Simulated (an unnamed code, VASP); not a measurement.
# TlCl: VASP beside the unnamed code

File INCAR:

```
PREC = Accurate
ENCUT = 500
EDIFF = 1E-6
ISMEAR = 0
SIGMA = 0.01
LREAL = False
LASPH = True
NELM = 120
ALGO = Normal
ISIF = 2
LWAVE = False
LCHARG = True
GGA = CA
LELF = True
LVHAR = True
NBANDS = 17
GGA_COMPAT = False
```

KPOINTS

```
Automatic mesh
0
Gamma
  6 6 6
```

The input POSCAR:

```
TlCl
1.0
    3.6938912584      0.0000000000      0.0000000000
    0.0000000000      3.6938912584      0.0000000000
    0.0000000000      0.0000000000      3.6938912584
Tl Cl
1 1
Direct
    0.0000000000      0.0000000000      0.0000000000
    0.5000000000      0.5000000000      0.5000000000
```

Input for the unnamed code:

```yaml
crystal:
  lattice:
    - [3.6938912584, 0.0, 0.0]
    - [0.0, 3.6938912584, 0.0]
    - [0.0, 0.0, 3.6938912584]
  atoms:
    - { symbol: Tl, position: [0.0, 0.0, 0.0] }
    - { symbol: Cl, position: [0.5, 0.5, 0.5] }
kpoints:
  mp_grid: { grid: [6, 6, 6] }
scf:
  occupations: { method: fixed }
hamiltonian:
  xc: lda
  pseudopotentials: { kind: all_electron, lapw: { basis_error: 0.001 } }
output:
  forces: true
  stress: true
  eigenvalues: true
  eigenstates:
    nscf_kmesh: { grid: [10, 10, 10] }
    de_dk: true
    e_range: [-9, 11.56742524817]
  optics:
    e_range: [0, 30]
    de: 0.2
    sigma: 0.1
    bands: { spectra_wanted_up_to: 30 }
    nscf_kmesh: { grid: [10, 10, 10] }
checkpoint:
  write: ck
  write_wavefunctions: false
```

Alike in both runs: task single point; functional LDA; k mesh 6 × 6 × 6; no spin polarisation.

|  | VASP | unnamed code |
| --- | --- | --- |
| version | VASP 6.6.1 | unnamed code |
| potentials or method | VASP PAW LDA potentials, release 64 (Tl_d, Cl), cutoff 500 eV | all-electron LAPW, scalar-relativistic |
| occupations | gaussian, width 0.01 eV | fixed |

The unnamed code gave:

```
gap on the k mesh at the Fermi level (eV) : 1.57
pressure (GPa)                            : 0.0
```

Task: Estimate VASP's values.

Result: gap on the k mesh at the Fermi level (eV): 1.54; pressure (GPa): 0.0.

LDA's correlation is that of Perdew and Zunger in VASP and of Perdew and Wang (1992) in the unnamed code. The unnamed code ran all-electron here, and VASP with PAW potentials.

Spin-orbit coupling is off throughout.

Cost of the runs:

|  | VASP | unnamed code |
| --- | --- | --- |
| wall time | not given | 73 s |
| run on | 1 core | 1 thread |
| processor | Intel Xeon 6975P-C (Granite Rapids) | Arm Neoverse V2 |
| launch command | `mpirun -np 1 vasp_std > vasp.out` | `dft run input.yaml --threads 1 --pin off --max-ram 3072MiB --backend cpu --events-out ev --progress --plain --runs-dir out` |

Each time is that of a single run on a host shared with other jobs, which can slow it. A run may also have computed things that aren't shown. The unnamed code was a development build. These times show the scale of the cost.
